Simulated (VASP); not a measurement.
# InP (F-43m) in VASP: relaxation of cell and atoms with PBE

Aim: the relaxation of cell and atoms of InP with PBE.

Everything below comes from runs of VASP 6.6.1. Logs are shortened: lines on timing, memory, paths and dates and some standing lists are left out, and cuts for length are marked.

### Step 1. The cell of the first run

It takes space group F-43m (No. 216, cubic). Conventional cell: a = 5.960 Å, b = 5.960 Å, c = 5.960 Å, α = 90.00°, β = 90.00°, γ = 90.00°. Within 3.4 Å of In (site symmetry -43m) lie 4 P at 2.58 Å. Within 3.4 Å of P (site symmetry -43m) lie 4 In at 2.58 Å.

### Step 2. Relaxation of cell and atoms, PBE

Input file INCAR:

```
SYSTEM = InP
PREC = Accurate ; ENCUT = 500
EDIFF = 1E-7 ; ISMEAR = 0
SIGMA = 0.02 ; LREAL = .False.
LASPH = .True. ; NELM = 120
ALGO = Normal ; ISIF = 3
LWAVE = .False. ; LCHARG = .False.
GGA = PE ; IBRION = 2
NSW = 100 ; EDIFFG = -0.002
GGA_COMPAT = .False. ; NELMIN = 4
```

Input file KPOINTS:

```
regular mesh
0
Gamma
  10 10 10
  0 0 0
```

Input file POSCAR:

```
InP
1.0
    0.0000000000      2.9799784712      2.9799784712
    2.9799784712      0.0000000000      2.9799784712
    2.9799784712      2.9799784712      0.0000000000
In P
1 1
Direct
    0.0000000000      0.0000000000      0.0000000000
    0.2500000000      0.2500000000      0.2500000000
```

Potentials or basis: VASP PAW PBE potentials, release 64 (In_d, P).

The run is started by

```
$ cat potpaw_PBE.64/In_d/POTCAR potpaw_PBE.64/P/POTCAR > POTCAR
$ mpirun -np 1 vasp_std > vasp.out
```

OUTCAR:

```text
SYSTEM = InP
   PREC = Accurate
   ENCUT = 500
   EDIFF = 1E-7
   ISMEAR = 0
   LREAL = .False.
   LASPH = .True.
   NELM = 120
   ISIF = 3
   GGA = PE
   IBRION = 2
   NSW = 100
   EDIFFG = -0.002
   NELMIN = 4

 ion  position               nearest neighbor table
   1  0.000  0.000  0.000-   2 2.58   2 2.58   2 2.58   2 2.58
   2  0.250  0.250  0.250-   1 2.58   1 2.58   1 2.58   1 2.58

  LATTYP: Found a face centered cubic cell.
 ALAT       =     5.9599569424

  Lattice vectors:

 A1 = (   0.0000000000,   2.9799784712,   2.9799784712)
 A2 = (   2.9799784712,   0.0000000000,   2.9799784712)
 A3 = (   2.9799784712,   2.9799784712,   0.0000000000)

Analysis of symmetry for initial positions (statically):
=====================================================================
 Subroutine PRICEL returns:
 Original cell was already a primitive cell.

 Routine SETGRP: Setting up the symmetry group for a
 face centered cubic supercell.

 Subroutine GETGRP returns: Found 24 space group operations
 (whereof 24 operations were pure point group operations)
 out of a pool of 48 trial point group operations.

The static configuration has the point symmetry T_d .

Analysis of symmetry for dynamics (positions and initial velocities):
=====================================================================
 Subroutine PRICEL returns:
 Original cell was already a primitive cell.

 Routine SETGRP: Setting up the symmetry group for a
 face centered cubic supercell.

 Subroutine GETGRP returns: Found 24 space group operations
 (whereof 24 operations were pure point group operations)
 out of a pool of 48 trial point group operations.

The dynamic configuration has the point symmetry T_d .

 Subroutine INISYM returns: Found 24 space group operations
 (whereof 24 operations are pure point group operations),
 and found     1 'primitive' translations

----------------------------------------------------------------------------------------

                                     Primitive cell

  volume of cell :      52.9260

  direct lattice vectors                    reciprocal lattice vectors
     0.000000000  2.979978471  2.979978471    -0.167786447  0.167786447  0.167786447
     2.979978471  0.000000000  2.979978471     0.167786447 -0.167786447  0.167786447
     2.979978471  2.979978471  0.000000000     0.167786447  0.167786447 -0.167786447

  length of vectors
     4.214325970  4.214325970  4.214325970     0.290614651  0.290614651  0.290614651

  position of ions in fractional coordinates (direct lattice)
     0.000000000  0.000000000  0.000000000
     0.250000000  0.250000000  0.250000000

  ion indices of the primitive-cell ions
   primitive index   ion index
                 1           1
                 2           2

----------------------------------------------------------------------------------------

 KPOINTS: regular mesh

Automatic generation of k-mesh.
 Grid dimensions read from file:
 generate k-points for:   10   10   10

 Generating k-lattice:

  Cartesian coordinates                     Fractional coordinates (reciprocal lattice)
    -0.016778645  0.016778645  0.016778645     0.100000000  0.000000000  0.000000000
     0.016778645 -0.016778645  0.016778645     0.000000000  0.100000000  0.000000000
     0.016778645  0.016778645 -0.016778645     0.000000000  0.000000000  0.100000000

  Length of vectors
     0.029061465  0.029061465  0.029061465

  Shift w.r.t. Gamma in fractional coordinates (k-lattice)
     0.000000000  0.000000000  0.000000000

 Subroutine IBZKPT returns following result:
 ===========================================

 Found     47 irreducible k-points:

 Following reciprocal coordinates:
            Coordinates               Weight
  0.000000  0.000000  0.000000      1.000000
  0.100000  0.000000  0.000000      8.000000
  0.200000  0.000000  0.000000      8.000000
  0.300000  0.000000  0.000000      8.000000
  0.400000  0.000000  0.000000      8.000000
  0.500000  0.000000  0.000000      4.000000
[... 16 lines left out ...]
  0.300000  0.300000  0.000000      6.000000
  0.400000  0.300000  0.000000     24.000000
 [... further k-points ...]
   k-points           NKPTS =     47   k-points in BZ     NKDIM =     47   number of bands    NBANDS=     13
   number of dos      NEDOS =    301   number of ions     NIONS =      2
   total plane-waves  NPLWV =  32768
   dimension x,y,z NGX =    32 NGY =   32 NGZ =   32
   dimension x,y,z NGXF=    64 NGYF=   64 NGZF=   64
   ions per type =               1   1
   NGX,Y,Z   is equivalent  to a cutoff of  12.62, 12.62, 12.62 a.u.
   NGXF,Y,Z  is equivalent  to a cutoff of  25.25, 25.25, 25.25 a.u.
 SYSTEM =  InP
   PREC   = accura    normal or accurate (medium, high low for compatibility)
   ISTART =      0    job   : 0-new  1-cont  2-samecut
   ICHARG =      2    charge: 1-file 2-atom 10-const
   ISPIN  =      1    spin polarized calculation?
   LNONCOLLINEAR =      F non collinear calculations
   LSORBIT =      F    spin-orbit coupling
   LASPH  =      T    aspherical Exc in radial PAW
   ENCUT  =  500.0 eV  36.75 Ry    6.06 a.u.   7.68  7.68  7.68*2*pi/ulx,y,z
   NELM   =    120;   NELMIN=  4; NELMDL= -5     # of ELM steps
   EDIFF  = 0.1E-06   stopping-criterion for ELM
   LREAL  =      F    real-space projection
   EDIFFG = -.2E-02   stopping-criterion for IOM
   NSW    =    100    number of steps for IOM
   IBRION =      2    ionic relax: 0-MD 1-quasi-New 2-CG
   NFREE  =      1    steps in history (QN), initial steepest desc. (CG)
   ISIF   =      3    stress and relaxation
   ISYM   =      2    0-nonsym 1-usesym 2-fastsym
   POTIM  = 0.5000    time-step for ionic-motion
   TEBEG  =    0.0;   TEEND  =   0.0 temperature during run
   PSTRESS=    0.0 pullay stress
   NELECT =      18.0000    total number of electrons
   NUPDOWN=      -1.0000    fix difference up-down
   EMIN   =  10.00;   EMAX   =-10.00  energy-range for DOS
   EFERMI =   0.00;   METHOD = LEGACY
   ISMEAR =     0;   SIGMA  =   0.02  broadening in eV -4-tet -1-fermi 0-gaus
   EFERMI_NEDOS =   21; number of points for ismear=-14 and -15
   IALGO  =     38    algorithm
   IMIX   =      4    mixing-type and parameters
     AMIX     =   0.40;   BMIX     =  1.00
     AMIX_MAG =   1.60;   BMIX_MAG =  1.00
  volume/ion in A,a.u.               =      26.46       178.58
  Fermi-wavevector in a.u.,A,eV,Ry     =   1.142727  2.159441 17.766832  1.305825
  Thomas-Fermi vector in A             =   2.279424
   LORBIT       =      0    0 simple, 1 ext, 2 COOP (PROOUT), +10 PAW based schemes
   GGA     = PE    functional components
   LHFCALC =     F    Hartree Fock is set to
   AEXX    =    0.0000 exact exchange contribution
   IVDW    =     0    specifies the selected vdW correction
   LEPSILON=     F    determine dielectric tensor
   LRPA    =     F    only Hartree local field effects (RPA)
 conjugate gradient relaxation of ions
 non-spin polarized calculation
 Gauss-broadening in eV      SIGMA  =   0.02
  energy-cutoff  :      500.00
  volume of cell :       52.93
 maximum number of plane-waves:      1363
   NGX = 15   NGY = 15   NGZ = 15

--------------------------------------- Ionic step        1  -------------------------------------------

 number of electron      18.0000005 magnetization

 Free energy of the ion-electron system (eV)
  ---------------------------------------------------
  ext. energy  EPLUGINS =         0.00000000
  ---------------------------------------------------
  free energy    TOTEN  =        -8.40804532 eV

  energy without entropy =       -8.40804532  energy(sigma->0) =       -8.40804532

------------------------ aborting loop because EDIFF is reached ----------------------------------------

  FORCE on cell =-STRESS in cart. coord.  units (eV):
  Direction    XX          YY          ZZ          XY          YZ          ZX
  --------------------------------------------------------------------------------------
  -------------------------------------------------------------------------------------
  Total       -0.0179590     -0.0179590     -0.0179590      0.0000000      0.0000000      0.0000000
  in kB       -0.5436552     -0.5436552     -0.5436552      0.0000000      0.0000000      0.0000000
  external PRESSURE =      -0.5436552 kB  Pullay stress =       0.0000000 kB

 VOLUME and BASIS-vectors are now :
 -----------------------------------------------------------------------------
  energy-cutoff  :      500.00
  volume of cell :       52.93
      direct lattice vectors                 reciprocal lattice vectors
     0.000000000  2.979978471  2.979978471    -0.167786447  0.167786447  0.167786447
     2.979978471  0.000000000  2.979978471     0.167786447 -0.167786447  0.167786447
     2.979978471  2.979978471  0.000000000     0.167786447  0.167786447 -0.167786447
[... 37 lines left out ...]
 POSITION                                       TOTAL-FORCE (eV/Angst)
 -----------------------------------------------------------------------------------
      2.97869      2.97869      5.95738        -0.000000      0.000000     -0.000000
      1.48934      1.48934      1.48934         0.000000     -0.000000      0.000000
 -----------------------------------------------------------------------------------
    total drift:                               -0.000000     -0.000000     -0.000000

  FREE ENERGIE OF THE ION-ELECTRON SYSTEM (eV)
  ---------------------------------------------------
  free  energy   TOTEN  =        -8.4080549187 eV

  energy  without entropy=       -8.4080549187  energy(sigma->0) =       -8.40805492

--------------------------------------- Ionic step        3  -------------------------------------------

 number of electron      18.0000005 magnetization

 Free energy of the ion-electron system (eV)
  ---------------------------------------------------
  ext. energy  EPLUGINS =         0.00000000
  ---------------------------------------------------
  free energy    TOTEN  =        -8.40805563 eV

  energy without entropy =       -8.40805563  energy(sigma->0) =       -8.40805563

 E-fermi :   4.7647     XC(G=0):  -9.0666

 val. band max:        4.6647923169   @ k =   0.0000   0.0000   0.0000
 cond. band min:       5.1084801617   @ k =   0.0000   0.0000   0.0000
 fundamental gap:      0.4436878448
 Fermi energy:         4.7646523673

 k-point     1 :       0.0000    0.0000    0.0000
  band No.  band energies     occupation
      1      -9.4312      2.00000
      2      -9.4312      2.00000
      3      -9.4312      2.00000
      4      -9.3022      2.00000
      5      -9.3022      2.00000
      6      -6.5270      2.00000
      7       4.6648      2.00000
      8       4.6648      2.00000
      9       4.6648      2.00000
     10       5.1085      0.00000
     11       8.7545      0.00000
     12       8.7545      0.00000
     13       8.7545      0.00000

 k-point     2 :       0.1000    0.0000    0.0000
  band No.  band energies     occupation
      1      -9.4411      2.00000
      2      -9.4271      2.00000
      3      -9.4271      2.00000
      4      -9.3022      2.00000
      5      -9.3022      2.00000
      6      -6.4209      2.00000
      7       3.4776      2.00000
      8       4.5510      2.00000
      9       4.5510      2.00000
     10       5.9626      0.00000
     11       8.7979      0.00000
[... 339 lines left out ...]
 k-point    24 :       0.4000    0.3000    0.0000
  band No.  band energies     occupation
      1      -9.5559      2.00000
      2      -9.3667      2.00000
      3      -9.3639      2.00000
      4      -9.3307      2.00000
      5      -9.2798      2.00000
      6      -4.9914      2.00000
      7       0.0513      2.00000
      8       2.6319      2.00000
      9       2.8801      2.00000
     10       6.9628      0.00000
     11       7.6501      0.00000
     12      11.3747      0.00000
     13      12.0114      0.00000

 [... further k-points ...]

------------------------ aborting loop because EDIFF is reached ----------------------------------------

  FORCE on cell =-STRESS in cart. coord.  units (eV):
  Direction    XX          YY          ZZ          XY          YZ          ZX
  --------------------------------------------------------------------------------------
  -------------------------------------------------------------------------------------
  Total        0.0008988      0.0008988      0.0008988     -0.0000000     -0.0000000     -0.0000000
  in kB        0.0272373      0.0272373      0.0272373     -0.0000000     -0.0000000     -0.0000000
  external PRESSURE =       0.0272373 kB  Pullay stress =       0.0000000 kB

 VOLUME and BASIS-vectors are now :
 -----------------------------------------------------------------------------
  energy-cutoff  :      500.00
  volume of cell :       52.87
      direct lattice vectors                 reciprocal lattice vectors
     0.000000000  2.978952560  2.978952560    -0.167844230  0.167844230  0.167844230
     2.978952560  0.000000000  2.978952560     0.167844230 -0.167844230  0.167844230
     2.978952560  2.978952560  0.000000000     0.167844230  0.167844230 -0.167844230

 POSITION                                       TOTAL-FORCE (eV/Angst)
 -----------------------------------------------------------------------------------
      0.00000      0.00000      0.00000         0.000000     -0.000000      0.000000
      1.48948      1.48948      1.48948        -0.000000      0.000000     -0.000000
 -----------------------------------------------------------------------------------
    total drift:                               -0.000000     -0.000000     -0.000000

  FREE ENERGIE OF THE ION-ELECTRON SYSTEM (eV)
  ---------------------------------------------------
  free  energy   TOTEN  =        -8.4080556330 eV

  energy  without entropy=       -8.4080556330  energy(sigma->0) =       -8.40805563

 reached required accuracy - stopping structural energy minimisation
```

Wall time 66 s (1 thread of Intel Xeon 8481C, shared host); peak memory 0.2 GiB.

What came out:

```
Free energy                           : -8.4081 eV
Relaxed volume                        : 26.44 Å³/atom
Relaxed cell                          : a = 4.213 Å, b = 4.213 Å, c = 4.213 Å, α = 60.00°, β = 60.00°, γ = 60.00°
Space group after relaxing (to 0.1 Å) : F-43m (No. 216)
Energy gained by relaxing             : 0.0 meV/atom
Ionic steps                           : 3
Pressure after relaxing               : 0.0 GPa
Band gap on the k mesh                : 0.44 eV
```

Final structure:
```xyz
2
Lattice="0.0000 2.9790 2.9790 2.9790 0.0000 2.9790 2.9790 2.9790 0.0000" Properties=species:S:1:pos:R:3 pbc="T T T"
In    0.0000    0.0000    0.0000
P     1.4895    1.4895    1.4895
```

Levels at points of the mesh, in eV from the valence-band top:
```csv
k point,band 6,band 7,band 8,band 9,band 10,band 11,band 12,band 13
"(0.00, 0.00, 0.00)",-11.19,0.00,0.00,0.00,0.44,4.09,4.09,4.09
"(0.50, 0.00, 0.00)",-9.62,-5.48,-0.90,-0.90,1.38,4.80,4.80,6.99
"(0.50, 0.50, 0.00)",-9.03,-5.54,-2.16,-2.16,1.85,2.26,8.91,9.27
```

Caveat: semilocal functionals underestimate gaps, and a narrow one can read as zero; spin-orbit coupling is left out, which moves the levels of the heavy elements.
